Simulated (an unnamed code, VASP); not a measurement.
**Two plane-wave programs on NaH**

POSCAR

```
NaH
1.0
    0.0000000000      2.3975122917      2.3975122917
    2.3975122917      0.0000000000      2.3975122917
    2.3975122917      2.3975122917      0.0000000000
Na H
1 1
Direct
    0.0000000000      0.0000000000      0.0000000000
    0.5000000000      0.5000000000      0.5000000000
```

Contents of INCAR.step1:

```
SYSTEM = NaH
ALGO     = Normal         ! electronic algorithm
EDIFF    = 1E-5           ! SCF threshold, eV
ENCUT    = 400            ! plane-wave cutoff, eV
GGA      = PE             ! functional
GGA_COMPAT= .FALSE.      
ISIF     = 2              ! what is computed and relaxed
ISMEAR   = 0              ! smearing method
LASPH    = .TRUE.         ! aspherical terms in the spheres
LCHARG   = .FALSE.        ! write CHGCAR
LREAL    = .FALSE.        ! projectors in reciprocal space
LWAVE    = .TRUE.         ! write WAVECAR
NBANDS   = 11             ! bands
NELM     = 120            ! most SCF steps
PREC     = Accurate       ! precision mode
SIGMA    = 0.01           ! smearing width, eV
```

The input INCAR.step2:

```
SYSTEM = NaH
AEXX     = 0.4            ! exact-exchange fraction
ALGO     = Normal         ! electronic algorithm
EDIFF    = 1E-6           ! SCF threshold, eV
ENCUT    = 400            ! plane-wave cutoff, eV
GGA      = PE             ! functional
GGA_COMPAT= .FALSE.      
HFSCREEN = 0.2078         ! screening, 1/A
ISIF     = 2              ! what is computed and relaxed
ISMEAR   = 0              ! smearing method
ISTART   = 1            
LASPH    = .TRUE.         ! aspherical terms in the spheres
LCHARG   = .FALSE.        ! write CHGCAR
LHFCALC  = .TRUE.         ! exact exchange
LREAL    = .FALSE.        ! projectors in reciprocal space
LWAVE    = .FALSE.        ! write WAVECAR
NBANDS   = 11             ! bands
NELM     = 120            ! most SCF steps
PREC     = Accurate       ! precision mode
PRECFOCK = Normal       
SIGMA    = 0.01           ! smearing width, eV
```

File KPOINTS:

```
k-points
0
G
  4 4 4
  0 0 0
```

Input for the unnamed code:

```yaml
crystal:
  lattice:
    - [0.0, 2.3975122917, 2.3975122917]
    - [2.3975122917, 0.0, 2.3975122917]
    - [2.3975122917, 2.3975122917, 0.0]
  atoms:
    - { symbol: Na, position: [0.0, 0.0, 0.0] }
    - { symbol: H, position: [0.5, 0.5, 0.5] }
kpoints:
  mp_grid: { grid: [4, 4, 4] }
hamiltonian:
  xc:
    exchange: pbe
    correlation: pbe
    exx: { coeff: 0.4, omega: 0.2078 }
scf:
  occupations: { method: fixed }
  n_extra_bands: 4
output:
  forces: true
  stress: true
  eigenvalues: true
```

Alike in both runs: task single point; functional PBE-based screened hybrid with a share of 0.4 of exact exchange and HFSCREEN = 0.2078; k mesh 4 × 4 × 4; no spin polarisation.

|  | VASP | unnamed code |
| --- | --- | --- |
| version | VASP 6.6.1 | unnamed code |
| potentials or method | VASP PAW PBE potentials, release 64 (Na_pv, H) | plane waves |
| plane-wave cutoff (eV) | 400 | 420 |
| occupations | gaussian, width 0.01 eV | fixed |
| valence electrons in the cell | 8 | 10 |

|  | VASP | unnamed code | unnamed code less VASP |
| --- | --- | --- | --- |
| gap on the k mesh at the Fermi level (eV) | 5.49 | 5.50 | +0.011 |
| pressure (GPa) | -0.6 | -0.1 | +0.46 |

VASP's potentials were made for PBE, not for PBE-based screened hybrid. VASP's potentials hold 8 valence electrons a cell and the unnamed code's 10, so a difference there can come from the potentials and not from the codes. The unnamed code's warnings: stress exchange threshold loose, stress scf threshold loose.

The k mesh is coarse, so the values compare programs but aren't converged.

Cost of the runs:

- unnamed code: 6.1 s of wall time on 4 threads (processor not recorded), started by `dft run input.yaml --threads 4 --pin off --max-ram 3686MiB --backend cpu --events-out ev --progress --plain --runs-dir out`.

Each time is that of a single run on a host shared with other jobs, which can slow it. A time includes anything else that the run computed. The unnamed code was a development build.
